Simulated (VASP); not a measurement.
# MgO (C2/m) in VASP: notebook

The runs below take MgO through single point, with PBE.

All numbers are computed with VASP 6.6.1; they aren't measurements. Logs are shortened: lines on timing, memory, paths and dates and some standing lists are left out, and cuts for length are marked.

## 1. The cell of the first run

It takes space group C2/m (No. 12, monoclinic). Conventional cell: a = 6.099 Å, b = 3.521 Å, c = 12.728 Å, α = 90.00°, β = 92.29°, γ = 90.00°. Mg (site symmetry m) has 5 O at 2.03 to 2.18 Å and 5 Mg at 2.80 to 2.94 Å within 3.0 Å. Mg (site symmetry m) has 5 O at 2.03 to 2.12 Å within 2.7 Å. Within 2.7 Å of Mg (site symmetry m) lie 5 O at 2.03 to 2.12 Å. Within 2.7 Å of O (site symmetry m) lie 5 Mg at 2.03 to 2.18 Å and 1 O at 2.61 Å. Within 2.7 Å of O (site symmetry m) lie 5 Mg at 2.03 to 2.12 Å. Within 2.7 Å of O (site symmetry m) lie 5 Mg at 2.03 to 2.12 Å.

## 2. Single point, PBE (the part above a cut slid along it)

INCAR

```
PREC     = Accurate       # precision mode
ENCUT    = 520            # plane-wave cutoff, eV
EDIFF    = 1E-6           # SCF threshold, eV
ISMEAR   = 0              # smearing method
SIGMA    = 0.05           # smearing width, eV
LREAL    = F              # projectors in reciprocal space
LASPH    = T              # aspherical terms in the spheres
NELM     = 100            # most SCF steps
ALGO     = Normal         # electronic algorithm
ISIF     = 2              # what is computed and relaxed
LWAVE    = F              # write WAVECAR
LCHARG   = T              # write CHGCAR
GGA      = PE             # functional
LELF     = T              # ELF
LVHAR    = T            
NBANDS   = 36             # bands
```

KPOINTS

```
regular mesh
0
Gamma
  7 7 2
```

POSCAR

```
MgO
1.0
   -3.5213164963      0.0000000000      0.0000000000
   -1.7606582481     -3.0495495406      0.0000000000
   -0.4401645620     -0.2541291284     12.7181472718
Mg O
6 6
Direct
    0.6597208333      0.6597208333      0.0833500000
    0.6319430556      0.6319430556      0.4166833333
    0.6041652778      0.6041652778      0.7500166667
    0.2569430556      0.2569430556      0.9166833333
    0.3124986111      0.3124986111      0.2500166667
    0.2847208333      0.2847208333      0.5833500000
    0.5902763889      0.5902763889      0.9166833333
    0.6458319444      0.6458319444      0.2500166667
    0.6180541667      0.6180541667      0.5833500000
    0.3263875000      0.3263875000      0.0833500000
    0.2986097222      0.2986097222      0.4166833333
    0.2708319444      0.2708319444      0.7500166667
```

Potentials or basis: VASP PAW PBE potentials, release 64 (Mg, O).

Run with:

```bash
$ cat potpaw_PBE.64/Mg/POTCAR potpaw_PBE.64/O/POTCAR > POTCAR
$ mpirun -np 1 vasp_std > vasp.out
```

OUTCAR:

```text
PREC = Accurate
   ENCUT = 520
   EDIFF = 1E-6
   ISMEAR = 0
   LREAL = F
   LASPH = T
   NELM = 100
   ISIF = 2
   GGA = PE

 ion  position               nearest neighbor table
   1  0.660  0.660  0.083-  10 2.03  10 2.03  10 2.03   8 2.12   7 2.18   4 2.80   4 2.80   5 2.94
                             5 2.94   5 2.94   4 3.31
   2  0.632  0.632  0.417-  11 2.03  11 2.03  11 2.03   8 2.12   9 2.12   5 2.94   5 2.94   5 2.94
                             6 2.94   6 2.94   6 2.94
   3  0.604  0.604  0.750-  12 2.03  12 2.03  12 2.03   7 2.12   9 2.12   4 2.94   4 2.94   4 2.94
                             6 2.94   6 2.94   6 2.94
   4  0.257  0.257  0.917-   7 2.03   7 2.03   7 2.03  12 2.12  10 2.18   1 2.80   1 2.80   3 2.94
                             3 2.94   3 2.94   1 3.31
   5  0.312  0.312  0.250-   8 2.03   8 2.03   8 2.03  11 2.12  10 2.12   2 2.94   2 2.94   2 2.94
                             1 2.94   1 2.94   1 2.94
   6  0.285  0.285  0.583-   9 2.03   9 2.03   9 2.03  12 2.12  11 2.12   2 2.94   2 2.94   3 2.94
                             3 2.94   3 2.94   2 2.94
   7  0.590  0.590  0.917-   4 2.03   4 2.03   4 2.03   3 2.12   1 2.18
   8  0.646  0.646  0.250-   5 2.03   5 2.03   5 2.03   2 2.12   1 2.12
   9  0.618  0.618  0.583-   6 2.03   6 2.03   6 2.03   3 2.12   2 2.12
  10  0.326  0.326  0.083-   1 2.03   1 2.03   1 2.03   5 2.12   4 2.18
  11  0.299  0.299  0.417-   2 2.03   2 2.03   2 2.03   5 2.12   6 2.12
  12  0.271  0.271  0.750-   3 2.03   3 2.03   3 2.03   4 2.12   6 2.12

  LATTYP: Found a base centered monoclinic cell.
 ALAT       =     6.0990990811
 B/A-ratio  =     0.5773502692
 C/A-ratio  =     2.0869146200
 COS(beta)  =    -0.0399313573

  Lattice vectors:

 A1 = (   3.5213164963,   0.0000000000,   0.0000000000)
 A2 = (   1.7606582481,   3.0495495406,   0.0000000000)
 A3 = (  -0.4401645620,  -0.2541291284,  12.7181472718)

Analysis of symmetry for initial positions (statically):
=====================================================================
 Subroutine PRICEL returns:
 Original cell was already a primitive cell.

 Routine SETGRP: Setting up the symmetry group for a
 base centered monoclinic supercell.

 Subroutine GETGRP returns: Found  4 space group operations
 (whereof  2 operations were pure point group operations)
 out of a pool of  4 trial point group operations.

The static configuration has the point symmetry C_1h.
 The point group associated with its full space group is C_2h.

Analysis of symmetry for dynamics (positions and initial velocities):
=====================================================================
 Subroutine PRICEL returns:
 Original cell was already a primitive cell.

 Routine SETGRP: Setting up the symmetry group for a
 base centered monoclinic supercell.

 Subroutine GETGRP returns: Found  4 space group operations
 (whereof  2 operations were pure point group operations)
 out of a pool of  4 trial point group operations.

The dynamic configuration has the point symmetry C_1h.
 The point group associated with its full space group is C_2h.

 Subroutine INISYM returns: Found  4 space group operations
 (whereof  2 operations are pure point group operations),
 and found     1 'primitive' translations

----------------------------------------------------------------------------------------

                                     Primitive cell

  volume of cell :     136.5729

  direct lattice vectors                    reciprocal lattice vectors
    -3.521316496  0.000000000  0.000000000    -0.283984697  0.163958642 -0.006552317
    -1.760658248 -3.049549541  0.000000000     0.000000000 -0.327917283 -0.006552317
    -0.440164562 -0.254129128 12.718147272     0.000000000  0.000000000  0.078627805

  length of vectors
     3.521316496  3.521316496 12.728299041     0.327982739  0.327982739  0.078627805

  position of ions in fractional coordinates (direct lattice)
     0.659720833  0.659720833  0.083350000
     0.631943056  0.631943056  0.416683333
     0.604165278  0.604165278  0.750016667
[... 26 lines left out ...]

 KPOINTS: regular mesh

Automatic generation of k-mesh.
 Grid dimensions read from file:
 generate k-points for:    7    7    2

 Generating k-lattice:

  Cartesian coordinates                     Fractional coordinates (reciprocal lattice)
    -0.040569242  0.023422663 -0.000936045     0.142857143  0.000000000  0.000000000
     0.000000000 -0.046845326 -0.000936045     0.000000000  0.142857143  0.000000000
     0.000000000  0.000000000  0.039313902     0.000000000  0.000000000  0.500000000

  Length of vectors
     0.046854677  0.046854677  0.039313902

  Shift w.r.t. Gamma in fractional coordinates (k-lattice)
     0.000000000  0.000000000  0.000000000

 Subroutine IBZKPT returns following result:
 ===========================================

 Found     32 irreducible k-points:

 Following reciprocal coordinates:
            Coordinates               Weight
  0.000000  0.000000  0.000000      1.000000
  0.142857  0.000000  0.000000      4.000000
  0.285714  0.000000  0.000000      4.000000
  0.428571  0.000000 -0.000000      4.000000
  0.142857  0.142857  0.000000      2.000000
  0.285714  0.142857  0.000000      4.000000
[... 16 lines left out ...]
  0.428571  0.142857  0.500000      4.000000
 -0.428571  0.142857  0.500000      4.000000
 [... further k-points ...]
   k-points           NKPTS =     32   k-points in BZ     NKDIM =     32   number of bands    NBANDS=     36
   number of dos      NEDOS =    301   number of ions     NIONS =     12
   total plane-waves  NPLWV =  75264
   dimension x,y,z NGX =    28 NGY =   28 NGZ =   96
   dimension x,y,z NGXF=    56 NGYF=   56 NGZF=  192
   ions per type =               6   6
   NGX,Y,Z   is equivalent  to a cutoff of  13.22, 13.22, 12.54 a.u.
   NGXF,Y,Z  is equivalent  to a cutoff of  26.44, 26.44, 25.08 a.u.
 SYSTEM =  unknown system
   PREC   = accura    normal or accurate (medium, high low for compatibility)
   ISTART =      0    job   : 0-new  1-cont  2-samecut
   ICHARG =      2    charge: 1-file 2-atom 10-const
   ISPIN  =      1    spin polarized calculation?
   LNONCOLLINEAR =      F non collinear calculations
   LSORBIT =      F    spin-orbit coupling
   LASPH  =      T    aspherical Exc in radial PAW
   ENCUT  =  520.0 eV  38.22 Ry    6.18 a.u.   6.55  6.55 23.67*2*pi/ulx,y,z
   NELM   =    100;   NELMIN=  2; NELMDL= -5     # of ELM steps
   EDIFF  = 0.1E-05   stopping-criterion for ELM
   LREAL  =      F    real-space projection
   EDIFFG = 0.1E-04   stopping-criterion for IOM
   NSW    =      0    number of steps for IOM
   IBRION =     -1    ionic relax: 0-MD 1-quasi-New 2-CG
   NFREE  =      0    steps in history (QN), initial steepest desc. (CG)
   ISIF   =      2    stress and relaxation
   ISYM   =      2    0-nonsym 1-usesym 2-fastsym
   POTIM  = 0.5000    time-step for ionic-motion
   TEBEG  =    0.0;   TEEND  =   0.0 temperature during run
   PSTRESS=    0.0 pullay stress
   NELECT =      48.0000    total number of electrons
   NUPDOWN=      -1.0000    fix difference up-down
   EMIN   =  10.00;   EMAX   =-10.00  energy-range for DOS
   EFERMI =   0.00;   METHOD = LEGACY
   ISMEAR =     0;   SIGMA  =   0.05  broadening in eV -4-tet -1-fermi 0-gaus
   EFERMI_NEDOS =   21; number of points for ismear=-14 and -15
   IALGO  =     38    algorithm
   IMIX   =      4    mixing-type and parameters
     AMIX     =   0.40;   BMIX     =  1.00
     AMIX_MAG =   1.60;   BMIX_MAG =  1.00
  volume/ion in A,a.u.               =      11.38        76.80
  Fermi-wavevector in a.u.,A,eV,Ry     =   1.155315  2.183229 18.160411  1.334753
  Thomas-Fermi vector in A             =   2.291944
   LORBIT       =      0    0 simple, 1 ext, 2 COOP (PROOUT), +10 PAW based schemes
   GGA     = PE    functional components
   LHFCALC =     F    Hartree Fock is set to
   AEXX    =    0.0000 exact exchange contribution
   IVDW    =     0    specifies the selected vdW correction
   LEPSILON=     F    determine dielectric tensor
   LRPA    =     F    only Hartree local field effects (RPA)
 non-spin polarized calculation
 Gauss-broadening in eV      SIGMA  =   0.05
  energy-cutoff  :      520.00
  volume of cell :      136.57
 maximum number of plane-waves:      3727
 NGX is ok and might be reduce to    28

 number of electron      47.9999987 magnetization

 Free energy of the ion-electron system (eV)
  ---------------------------------------------------
  ext. energy  EPLUGINS =         0.00000000
  ---------------------------------------------------
  free energy    TOTEN  =       -70.61361876 eV

  energy without entropy =      -70.61361876  energy(sigma->0) =      -70.61361876

 E-fermi :   2.1891     XC(G=0):  -9.9301

 val. band max:        1.9433755716   @ k =   0.0000   0.0000   0.0000
 cond. band min:       4.9927780082   @ k =   0.0000   0.0000   0.0000
 fundamental gap:      3.0494024366
 Fermi energy:         2.1891215943

 k-point     1 :       0.0000    0.0000    0.0000
  band No.  band energies     occupation
      1     -14.9830      2.00000
      2     -14.6623      2.00000
      3     -14.6528      2.00000
      4     -14.0045      2.00000
      5     -13.9808      2.00000
      6     -13.6544      2.00000
[... 925 lines left out ...]
     35      13.4239      0.00000
     36      13.5656      0.00000

 [... further k-points ...]

------------------------ aborting loop because EDIFF is reached ----------------------------------------

  FORCE on cell =-STRESS in cart. coord.  units (eV):
  Direction    XX          YY          ZZ          XY          YZ          ZX
  --------------------------------------------------------------------------------------
  -------------------------------------------------------------------------------------
  Total       -0.9486682     -0.7537535      0.4123269     -0.1688011      1.7634046      3.0543065
  in kB      -11.1291074     -8.8425051      4.8371293     -1.9802557     20.6870212     35.8309721
  external PRESSURE =      -5.0448277 kB  Pullay stress =       0.0000000 kB

 VOLUME and BASIS-vectors are now :
 -----------------------------------------------------------------------------
  energy-cutoff  :      520.00
  volume of cell :      136.57
      direct lattice vectors                 reciprocal lattice vectors
    -3.521316496  0.000000000  0.000000000    -0.283984697  0.163958642 -0.006552317
    -1.760658248 -3.049549541  0.000000000     0.000000000 -0.327917283 -0.006552317
    -0.440164562 -0.254129128 12.718147272     0.000000000  0.000000000  0.078627805

 POSITION                                       TOTAL-FORCE (eV/Angst)
 -----------------------------------------------------------------------------------
     -3.52132     -2.03303      1.06006         0.435926      0.251682      0.275460
     -3.52132     -2.03303      5.29944         0.000737      0.000425      0.000177
     -3.52132     -2.03303      9.53882        -0.030053     -0.017351     -0.012182
     -1.76066     -1.01652     11.65851        -0.435926     -0.251682     -0.275460
     -1.76066     -1.01652      3.17975         0.030053      0.017351      0.012182
     -1.76066     -1.01652      7.41913        -0.000737     -0.000425     -0.000177
     -3.52132     -2.03303     11.65851        -0.865140     -0.499489     -0.157962
     -3.52132     -2.03303      3.17975         0.016894      0.009754     -0.002550
     -3.52132     -2.03303      7.41913         0.000646      0.000373     -0.000408
     -1.76066     -1.01652      1.06006         0.865140      0.499489      0.157962
     -1.76066     -1.01652      5.29944        -0.000646     -0.000373      0.000408
     -1.76066     -1.01652      9.53882        -0.016894     -0.009754      0.002550
 -----------------------------------------------------------------------------------
    total drift:                               -0.000067     -0.000039      0.000030

  FREE ENERGIE OF THE ION-ELECTRON SYSTEM (eV)
  ---------------------------------------------------
  free  energy   TOTEN  =       -70.6136187587 eV

  energy  without entropy=      -70.6136187587  energy(sigma->0) =      -70.61361876
```

It took 97 s on 1 thread of AMD EPYC 9R45 (Zen 5), shared host; peak memory 0.29 GiB.

Results:

| Item | Value |
| --- | --- |
| Free energy | -70.6136 eV |
| Pressure | -0.5 GPa |
| Largest force | 1.011 eV/Å |
| Band gap on the k mesh | 3.05 eV |

Forces on the atoms (eV/Å):
```
Mg   0.436  0.252  0.275
Mg   0.001  0.000  0.000
Mg  -0.030 -0.017 -0.012
Mg  -0.436 -0.252 -0.275
Mg   0.030  0.017  0.012
Mg  -0.001  0.000  0.000
O   -0.865 -0.499 -0.158
O    0.017  0.010 -0.003
O    0.001  0.000  0.000
O    0.865  0.499  0.158
O   -0.001  0.000  0.000
O   -0.017 -0.010  0.003
```

Caveat: the cell differs from its parent crystal (the part above a cut slid along it); forces of over 1 eV/Å act on the atoms, so gaps and moduli don't describe the material at rest. A k mesh can miss the band edges.

## 3. Single point, PBE (the part above a cut slid along it)

INCAR

```
SYSTEM = MgO
PREC = Accurate
ENCUT = 520
EDIFF = 1E-6
ISMEAR = 0
SIGMA = 0.05
LREAL = .False.
LASPH = .True.
NELM = 100
ALGO = Normal
ISIF = 2
LWAVE = .False.
LCHARG = .True.
GGA = PE
LELF = .True.
LVHAR = .True.
NBANDS = 36
```

KPOINTS

```
regular mesh
0
Gamma
  7 7 2
  0 0 0
```

POSCAR

```
MgO
1.0
   -3.5213164963      0.0000000000      0.0000000000
   -1.7606582481     -3.0495495406      0.0000000000
   -3.0811519343     -1.7789038987     12.7181472718
Mg O
6 6
Direct
    0.6180458333      0.6180458333      0.0833500000
    0.4236013889      0.4236013889      0.4166833333
    0.2291569444      0.2291569444      0.7500166667
   -0.2013986111     -0.2013986111      0.9166833333
    0.1874902778      0.1874902778      0.2500166667
   -0.0069541667     -0.0069541667      0.5833500000
    0.1319347222      0.1319347222      0.9166833333
    0.5208236111      0.5208236111      0.2500166667
    0.3263791667      0.3263791667      0.5833500000
    0.2847125000      0.2847125000      0.0833500000
    0.0902680556      0.0902680556      0.4166833333
   -0.1041763889     -0.1041763889      0.7500166667
```

Potentials or basis: VASP PAW PBE potentials, release 64 (Mg, O).

Run with:

```bash
$ cat potpaw_PBE.64/Mg/POTCAR potpaw_PBE.64/O/POTCAR > POTCAR
$ mpirun -np 1 vasp_std > vasp.out
```

Run time: 1.8 min. Hardware: 1 thread of AMD EPYC 9R45 (Zen 5), shared host; peak memory 0.29 GiB.

Results (log left out):

```
Free energy            : -68.2136 eV
Pressure               : 0.2 GPa
Largest force          : 4.184 eV/Å
Band gap on the k mesh : 2.62 eV
```

Forces in eV/Å, atoms in the order of the input:
```
Mg   1.135  0.655  3.974
Mg  -0.001 -0.001  0.002
Mg   0.010  0.006 -0.031
Mg  -1.135 -0.655 -3.974
Mg  -0.010 -0.006  0.031
Mg   0.001  0.001 -0.002
O    0.402  0.232 -0.309
O   -0.032 -0.018 -0.011
O    0.001  0.001 -0.002
O   -0.402 -0.232  0.309
O   -0.001 -0.001  0.002
O    0.032  0.018  0.011
```

Stress tensor (GPa, compression positive):
```
-3.33  2.52  1.49
 2.52 -6.25  0.86
 1.49  0.86 10.17
```

Levels at points of the mesh, in eV from the valence-band top:
```tsv
k point	band 22	band 23	band 24	band 25	band 26	band 27
(0.00, 0.00, 0.00)	-1.08	-0.92	0.00	2.62	4.28	4.72
(0.00, 0.00, 0.50)	-1.00	-0.81	-0.32	2.97	3.58	5.59
```

Caveat: the cell differs from its parent crystal (the part above a cut slid along it); the stress differs along the axes, from -6 to 10 GPa; forces of over 1 eV/Å act on the atoms, so gaps and moduli don't describe the material at rest. A k mesh can miss the band edges.
